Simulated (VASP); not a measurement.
# Al4B3Sb in VASP: notebook

Al4B3Sb is run at these levels: PBE; tasks: single point.

Everything below comes from runs of VASP 6.6.1. Logs are shortened: lines on timing, memory, paths and dates and some standing lists are left out, and cuts for length are marked.

## (1) The cell of the first run

The typed cell holds 8 atoms: a = 5.320 Å, b = 5.320 Å, c = 5.320 Å, α = 109.47°, β = 109.47°, γ = 109.47°.

The cell was generated, and may not be a known phase.

## (2) Single point, PBE

File INCAR:

```
SYSTEM = Al4B3Sb
ALGO = Normal
EDIFF = 1E-6
ENCUT = 500
GGA = PE
GGA_COMPAT = .False.
ISIF = 2
ISMEAR = 0
LASPH = .True.
LCHARG = .False.
LREAL = .False.
LWAVE = .False.
NBANDS = 23
NELM = 120
PREC = Accurate
SIGMA = 0.2
```

File KPOINTS:

```
k-points
0
Gamma
  4 4 4
  0 0 0
```

File POSCAR:

```
Al4B3Sb
1.0
   -3.0715429800      3.0715429800      3.0715429800
    3.0715429800     -3.0715429800      3.0715429800
    3.0715429800      3.0715429800     -3.0715429800
Al B Sb
4 3 1
Direct
    0.4999102094      0.4999102094      0.4999102094
    0.0000000000      0.0000000000      0.5000897906
    0.0000000000      0.5000897906      0.0000000000
    0.5000897906      0.0000000000      0.0000000000
    0.0000000000      0.5000000000      0.5000000000
    0.5000000000      0.0000000000      0.5000000000
    0.5000000000      0.5000000000      0.0000000000
    0.0000000000      0.0000000000      0.0000000000
```

Potentials or basis: VASP PAW PBE potentials, release 64 (Al, B, Sb).

Command:

```
$ cat potpaw_PBE.64/Al/POTCAR potpaw_PBE.64/B/POTCAR potpaw_PBE.64/Sb/POTCAR > POTCAR
$ mpirun -np 1 vasp_std > vasp.out
```

OUTCAR:

```text
SYSTEM = Al4B3Sb
   EDIFF = 1E-6
   ENCUT = 500
   GGA = PE
   ISIF = 2
   ISMEAR = 0
   LASPH = .True.
   LREAL = .False.
   NELM = 120
   PREC = Accurate

 ion  position               nearest neighbor table
   1  0.500  0.500  0.500-   8 2.66   6 2.66   7 2.66   5 2.66   6 2.66   7 2.66   5 2.66   8 2.66
                             3 3.07   4 3.07   4 3.07   3 3.07   2 3.07   2 3.07
   2  0.000  0.000  0.500-   8 2.66   7 2.66   5 2.66   6 2.66   5 2.66   6 2.66   7 2.66   8 2.66
                             4 3.07   3 3.07   1 3.07   4 3.07   1 3.07   3 3.07
   3  0.000  0.500  0.000-   8 2.66   6 2.66   5 2.66   7 2.66   7 2.66   5 2.66   6 2.66   8 2.66
                             2 3.07   4 3.07   1 3.07   4 3.07   1 3.07   2 3.07
   4  0.500  0.000  0.000-   8 2.66   5 2.66   6 2.66   7 2.66   7 2.66   6 2.66   5 2.66   8 2.66
                             1 3.07   1 3.07   2 3.07   3 3.07   3 3.07   2 3.07
   5  0.000  0.500  0.500-   1 2.66   2 2.66   3 2.66   4 2.66   3 2.66   2 2.66   4 2.66   1 2.66

   6  0.500  0.000  0.500-   1 2.66   2 2.66   4 2.66   3 2.66   4 2.66   1 2.66   2 2.66   3 2.66

   7  0.500  0.500  0.000-   1 2.66   3 2.66   4 2.66   2 2.66   1 2.66   4 2.66   3 2.66   2 2.66

   8  0.000  0.000  0.000-   1 2.66   2 2.66   3 2.66   4 2.66   3 2.66   2 2.66   4 2.66   1 2.66

  LATTYP: Found a body centered cubic cell.
 ALAT       =     6.1430859600

  Lattice vectors:

 A1 = (  -3.0715429800,   3.0715429800,   3.0715429800)
 A2 = (   3.0715429800,  -3.0715429800,   3.0715429800)
 A3 = (   3.0715429800,   3.0715429800,  -3.0715429800)

Analysis of symmetry for initial positions (statically):
=====================================================================
 Subroutine PRICEL returns:
 Original cell was already a primitive cell.

 Routine SETGRP: Setting up the symmetry group for a
 body centered cubic supercell.

 Subroutine GETGRP returns: Found 24 space group operations
 (whereof 24 operations were pure point group operations)
 out of a pool of 48 trial point group operations.

The static configuration has the point symmetry T_d .

Analysis of symmetry for dynamics (positions and initial velocities):
=====================================================================
 Subroutine PRICEL returns:
 Original cell was already a primitive cell.

 Routine SETGRP: Setting up the symmetry group for a
 body centered cubic supercell.

 Subroutine GETGRP returns: Found 24 space group operations
 (whereof 24 operations were pure point group operations)
 out of a pool of 48 trial point group operations.

The dynamic configuration has the point symmetry T_d .

 Subroutine INISYM returns: Found 24 space group operations
 (whereof 24 operations are pure point group operations),
 and found     1 'primitive' translations

----------------------------------------------------------------------------------------

                                     Primitive cell

  volume of cell :     115.9124

  direct lattice vectors                    reciprocal lattice vectors
    -3.071542980  3.071542980  3.071542980     0.000000000  0.162784634  0.162784634
     3.071542980 -3.071542980  3.071542980     0.162784634  0.000000000  0.162784634
     3.071542980  3.071542980 -3.071542980     0.162784634  0.162784634  0.000000000

  length of vectors
     5.320068499  5.320068499  5.320068499     0.230212237  0.230212237  0.230212237

  position of ions in fractional coordinates (direct lattice)
     0.499910209  0.499910209  0.499910209
     0.000000000  0.000000000  0.500089791
     0.000000000  0.500089791  0.000000000
     0.500089791  0.000000000  0.000000000
     0.000000000  0.500000000  0.500000000
     0.500000000  0.000000000  0.500000000
     0.500000000  0.500000000  0.000000000
     0.000000000  0.000000000  0.000000000

  ion indices of the primitive-cell ions
   primitive index   ion index
                 1           1
                 2           2
                 3           3
                 4           4
                 5           5
                 6           6
                 7           7
                 8           8

----------------------------------------------------------------------------------------

 KPOINTS: k-points

Automatic generation of k-mesh.
 Grid dimensions read from file:
 generate k-points for:    4    4    4

 Generating k-lattice:

  Cartesian coordinates                     Fractional coordinates (reciprocal lattice)
     0.000000000  0.040696159  0.040696159     0.250000000  0.000000000  0.000000000
     0.040696159  0.000000000  0.040696159     0.000000000  0.250000000  0.000000000
     0.040696159  0.040696159  0.000000000     0.000000000  0.000000000  0.250000000

  Length of vectors
     0.057553059  0.057553059  0.057553059

  Shift w.r.t. Gamma in fractional coordinates (k-lattice)
     0.000000000  0.000000000  0.000000000

 Subroutine IBZKPT returns following result:
 ===========================================

 Found      8 irreducible k-points:

 Following reciprocal coordinates:
            Coordinates               Weight
  0.000000  0.000000  0.000000      1.000000
  0.250000  0.000000  0.000000     12.000000
  0.500000  0.000000  0.000000      6.000000
  0.250000  0.250000  0.000000     24.000000
  0.250000  0.250000  0.250000      2.000000
 -0.250000  0.250000  0.250000      6.000000
  0.500000  0.500000  0.250000     12.000000
  0.500000  0.500000  0.500000      1.000000
   k-points           NKPTS =      8   k-points in BZ     NKDIM =      8   number of bands    NBANDS=     23
   number of dos      NEDOS =    301   number of ions     NIONS =      8
   total plane-waves  NPLWV =  64000
   dimension x,y,z NGX =    40 NGY =   40 NGZ =   40
   dimension x,y,z NGXF=    80 NGYF=   80 NGZF=   80
   ions per type =               4   3   1
   NGX,Y,Z   is equivalent  to a cutoff of  12.50, 12.50, 12.50 a.u.
   NGXF,Y,Z  is equivalent  to a cutoff of  25.00, 25.00, 25.00 a.u.
 SYSTEM =  Al4B3Sb
   PREC   = accura    normal or accurate (medium, high low for compatibility)
   ISTART =      0    job   : 0-new  1-cont  2-samecut
   ICHARG =      2    charge: 1-file 2-atom 10-const
   ISPIN  =      1    spin polarized calculation?
   LNONCOLLINEAR =      F non collinear calculations
   LSORBIT =      F    spin-orbit coupling
   LASPH  =      T    aspherical Exc in radial PAW
   ENCUT  =  500.0 eV  36.75 Ry    6.06 a.u.   9.70  9.70  9.70*2*pi/ulx,y,z
   NELM   =    120;   NELMIN=  2; NELMDL= -5     # of ELM steps
   EDIFF  = 0.1E-05   stopping-criterion for ELM
   LREAL  =      F    real-space projection
   EDIFFG = 0.1E-04   stopping-criterion for IOM
   NSW    =      0    number of steps for IOM
   IBRION =     -1    ionic relax: 0-MD 1-quasi-New 2-CG
   NFREE  =      0    steps in history (QN), initial steepest desc. (CG)
   ISIF   =      2    stress and relaxation
   ISYM   =      2    0-nonsym 1-usesym 2-fastsym
   POTIM  = 0.5000    time-step for ionic-motion
   TEBEG  =    0.0;   TEEND  =   0.0 temperature during run
   PSTRESS=    0.0 pullay stress
   NELECT =      26.0000    total number of electrons
   NUPDOWN=      -1.0000    fix difference up-down
   EMIN   =  10.00;   EMAX   =-10.00  energy-range for DOS
   EFERMI =   0.00;   METHOD = LEGACY
   ISMEAR =     0;   SIGMA  =   0.20  broadening in eV -4-tet -1-fermi 0-gaus
   EFERMI_NEDOS =   21; number of points for ismear=-14 and -15
   IALGO  =     38    algorithm
   IMIX   =      4    mixing-type and parameters
     AMIX     =   0.40;   BMIX     =  1.00
     AMIX_MAG =   1.60;   BMIX_MAG =  1.00
  volume/ion in A,a.u.               =      14.49        97.78
  Fermi-wavevector in a.u.,A,eV,Ry     =   0.994694  1.879698 13.461815  0.989415
  Thomas-Fermi vector in A             =   2.126662
   LORBIT       =      0    0 simple, 1 ext, 2 COOP (PROOUT), +10 PAW based schemes
   GGA     = PE    functional components
   LHFCALC =     F    Hartree Fock is set to
   AEXX    =    0.0000 exact exchange contribution
   IVDW    =     0    specifies the selected vdW correction
   LEPSILON=     F    determine dielectric tensor
   LRPA    =     F    only Hartree local field effects (RPA)
 non-spin polarized calculation
 Gauss-broadening in eV      SIGMA  =   0.20
  energy-cutoff  :      500.00
  volume of cell :      115.91
 maximum number of plane-waves:      2988
 NGX is ok and might be reduce to    40

 number of electron      25.9999999 magnetization

 Free energy of the ion-electron system (eV)
  ---------------------------------------------------
  ext. energy  EPLUGINS =         0.00000000
  ---------------------------------------------------
  free energy    TOTEN  =       -30.27013699 eV

  energy without entropy =      -30.16102209  energy(sigma->0) =      -30.21557954

 E-fermi :   7.7965     XC(G=0): -10.5942

 val. band max:        7.7363701121   @ k =   0.2500   0.2500   0.0000
 cond. band min:       7.8013974080   @ k =   0.5000   0.5000   0.5000
 fundamental gap:      0.0650272958
 Fermi energy:         7.7965301011

 k-point     1 :       0.0000    0.0000    0.0000
  band No.  band energies     occupation
      1      -5.2493      2.00000
      2       0.5238      2.00000
      3       1.9550      2.00000
      4       1.9550      2.00000
      5       1.9550      2.00000
      6       2.5559      2.00000
[... 15 lines left out ...]
     22      12.3888      0.00000
     23      16.1607      0.00000

 k-point     2 :       0.2500    0.0000    0.0000
  band No.  band energies     occupation
      1      -4.8826      2.00000
      2      -0.9123      2.00000
      3       1.0240      2.00000
      4       1.1917      2.00000
      5       1.3725      2.00000
      6       2.6703      2.00000
[... 15 lines left out ...]
     22      13.4284      0.00000
     23      14.0207      0.00000
[... 128 lines left out ...]
     22      12.2826      0.00000
     23      12.3530      0.00000

 k-point     8 :       0.5000    0.5000    0.5000
  band No.  band energies     occupation
      1      -3.7615      2.00000
      2      -0.3906      2.00000
      3      -0.3906      2.00000
      4      -0.3906      2.00000
      5      -0.2863      2.00000
      6      -0.2863      2.00000
[... 15 lines left out ...]
     22      13.8451      0.00000
     23      14.3629      0.00000

------------------------ aborting loop because EDIFF is reached ----------------------------------------

  FORCE on cell =-STRESS in cart. coord.  units (eV):
  Direction    XX          YY          ZZ          XY          YZ          ZX
  --------------------------------------------------------------------------------------
  -------------------------------------------------------------------------------------
  Total        0.3666541      0.3666541      0.3666541      0.0000000     -0.0000000      0.0000000
  in kB        5.0680089      5.0680089      5.0680089      0.0000000     -0.0000000      0.0000000
  external PRESSURE =       5.0680089 kB  Pullay stress =       0.0000000 kB

 VOLUME and BASIS-vectors are now :
 -----------------------------------------------------------------------------
  energy-cutoff  :      500.00
  volume of cell :      115.91
      direct lattice vectors                 reciprocal lattice vectors
    -3.071542980  3.071542980  3.071542980     0.000000000  0.162784634  0.162784634
     3.071542980 -3.071542980  3.071542980     0.162784634  0.000000000  0.162784634
     3.071542980  3.071542980 -3.071542980     0.162784634  0.162784634  0.000000000

 POSITION                                       TOTAL-FORCE (eV/Angst)
 -----------------------------------------------------------------------------------
      1.53550      1.53550      1.53550         0.002607      0.002607      0.002607
      1.53605      1.53605     -1.53605        -0.002607     -0.002607      0.002607
      1.53605     -1.53605      1.53605        -0.002607      0.002607     -0.002607
     -1.53605      1.53605      1.53605         0.002607     -0.002607     -0.002607
      3.07154      0.00000      0.00000         0.000000     -0.000000     -0.000000
      0.00000      3.07154      0.00000         0.000000     -0.000000     -0.000000
      0.00000      0.00000      3.07154         0.000000     -0.000000     -0.000000
      0.00000      0.00000      0.00000         0.000000     -0.000000     -0.000000
 -----------------------------------------------------------------------------------
    total drift:                                0.000000      0.000000      0.000000

  FREE ENERGIE OF THE ION-ELECTRON SYSTEM (eV)
  ---------------------------------------------------
  free  energy   TOTEN  =       -30.2701369932 eV

  energy  without entropy=      -30.1610220885  energy(sigma->0) =      -30.21557954
```

Run time: 15 s. Hardware: 1 thread of Intel Xeon 8481C, shared host; peak memory 0.24 GiB.

What came out:

* Free energy: -30.2701 eV
* Pressure: 0.5 GPa
* Largest force: 0.005 eV/Å
* Band gap on the k mesh: zero (bands 13 and 14 overlap by 2.43 eV)

Forces in eV/Å, atoms in the order of the input:
```
Al   0.003  0.003  0.003
Al  -0.003 -0.003  0.003
Al  -0.003  0.003 -0.003
Al   0.003 -0.003 -0.003
B    0.000  0.000  0.000
B    0.000  0.000  0.000
B    0.000  0.000  0.000
Sb   0.000  0.000  0.000
```

Caveat: the k points lie up to 0.36 Å⁻¹ apart, too coarse for converged energies and pressures of a metal; spin-orbit coupling is left out, which moves the levels of the heavy elements.

## (3) Single point, PBE

File INCAR:

```
  PREC = Accurate
  ENCUT = 500
  EDIFF = 1E-6
  ISMEAR = 0
  SIGMA = 0.2
  LREAL = False
  LASPH = True
  NELM = 120
  ALGO = Normal
  ISIF = 2
  LWAVE = False
  LCHARG = False
  GGA = PE
  NBANDS = 23
  GGA_COMPAT = False
```

File KPOINTS:

```
Automatic mesh
0
Gamma
  4 4 4
```

File POSCAR:

```
Al4B3Sb
1.0
   -3.0705078555      3.0705078555      3.0705078555
    3.0705078555     -3.0705078555      3.0705078555
    3.0705078555      3.0705078555     -3.0705078555
Al B Sb
4 3 1
Direct
    0.5000000000      0.5000000000      0.5000000000
    0.0000000000      0.0000000000      0.5000000000
    0.0000000000      0.5000000000      0.0000000000
    0.5000000000      0.0000000000      0.0000000000
    0.0000000000      0.5000000000      0.5000000000
    0.5000000000      0.0000000000      0.5000000000
    0.5000000000      0.5000000000      0.0000000000
    0.0000000000      0.0000000000      0.0000000000
```

Potentials or basis: VASP PAW PBE potentials, release 64 (Al, B, Sb).

Command:

```
$ cat potpaw_PBE.64/Al/POTCAR potpaw_PBE.64/B/POTCAR potpaw_PBE.64/Sb/POTCAR > POTCAR
$ mpirun -np 1 vasp_std > vasp.out
```

It took 23 s on 1 thread of Intel Xeon (Emerald Rapids), shared host; peak memory 0.24 GiB.

The run converged. Its results:

| Item | Value |
| --- | --- |
| Free energy | -30.2697 eV |
| Pressure | 0.6 GPa |
| Band gap on the k mesh | zero (bands 13 and 14 overlap by 2.44 eV) |

Levels at points of the mesh, in eV from the Fermi level:
```
           k point  band 11  band 12  band 13  band 14  band 15  band 16
(0.00, 0.00, 0.00)    -3.04    -3.04    -3.04     0.83     0.83     0.83
(0.50, 0.00, 0.00)    -0.43    -0.29    -0.28    -0.09     1.38     1.64
(0.50, 0.50, 0.50)     0.00     0.00     0.00     1.44     2.69     2.69
```

Caveat: the k points lie up to 0.36 Å⁻¹ apart, too coarse for converged energies and pressures of a metal; spin-orbit coupling is left out, which moves the levels of the heavy elements.

The gap in the log of VASP goes by the Fermi energy; the results here count the filled bands.